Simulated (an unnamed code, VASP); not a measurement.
**C: VASP beside the unnamed code**

```
C
1.0
     0.00000    3.55380   -3.55380
    -3.55380    0.00000   -3.55380
    -3.55380    3.55380    0.00000
C
15
Cartesian
  -3.5538 1.7769 -3.5538
  -1.7769 3.5538 -3.5538
  -1.7769 1.7769 -1.7769
  -5.3307 5.3307 -5.3307
  -5.3307 3.5538 -3.5538
  -3.5538 5.3307 -3.5538
  -3.5538 3.5538 -1.7769
  -2.6653 4.4422 -4.4422
  -2.6653 2.6653 -2.6653
  -4.1883 4.1883 -6.3939
  -4.4422 2.6653 -4.4422
  -4.4422 6.2191 -4.4422
  -4.4422 4.4422 -2.6653
  -6.2191 6.2191 -6.2191
  -6.2191 4.4422 -4.4422
```

Change from the starting cell: C vacancy; atom 10 moved 0.125 of the way to it and -0.350 Å across, host rigid.

Alike in both runs: task single point; functional PBEsol; k mesh 6 × 6 × 6; occupations gaussian, width 0.05 eV; no spin polarisation.

```csv
,VASP,unnamed code
version,VASP 6.6.1,unnamed code
potentials or method,"VASP PAW PBE potentials, release 64 (C)","scalar-relativistic, plane waves, PAW"
plane-wave cutoff (eV),520,420
valence electrons in the cell,60,60
```

The unnamed code gave:

* gap on the k mesh at the Fermi level (eV): none
* pressure (GPa): -5.8
* traceless stress, the component that is largest in VASP (GPa): 12.12
* rms of the force components (eV/Å): 1.521

Question: What did VASP give for the same quantities?

Answer: gap on the k mesh at the Fermi level (eV): none; pressure (GPa): -4.7; traceless stress, the component that is largest in VASP (GPa): 12.11; rms of the force components (eV/Å): 1.514.

VASP's potentials were made for PBE, not for PBEsol, and the unnamed code warns of the same on its side. Atom by atom the forces differ by 0.016 eV/Å (rms over components). A gap of «none» marks a metal or a gap that the smearing closes.

Cost of the runs:

|  | VASP | unnamed code |
| --- | --- | --- |
| wall time | not given | 19 s |
| run on | 1 core | 4 threads |
| processor | AMD EPYC 7R43 (Zen 3) | Arm Neoverse N1 |
| launch command | `mpirun -np 1 vasp_std > vasp.out` | `dft run input.yaml --threads 4 --pin off --max-ram 8192MiB --backend cpu --events-out ev --progress --plain --runs-dir out` |

Each time is that of a single run on a shared host, so it is rough. A time includes anything else that the run computed. The unnamed code was a development build. These times show the scale of the cost.
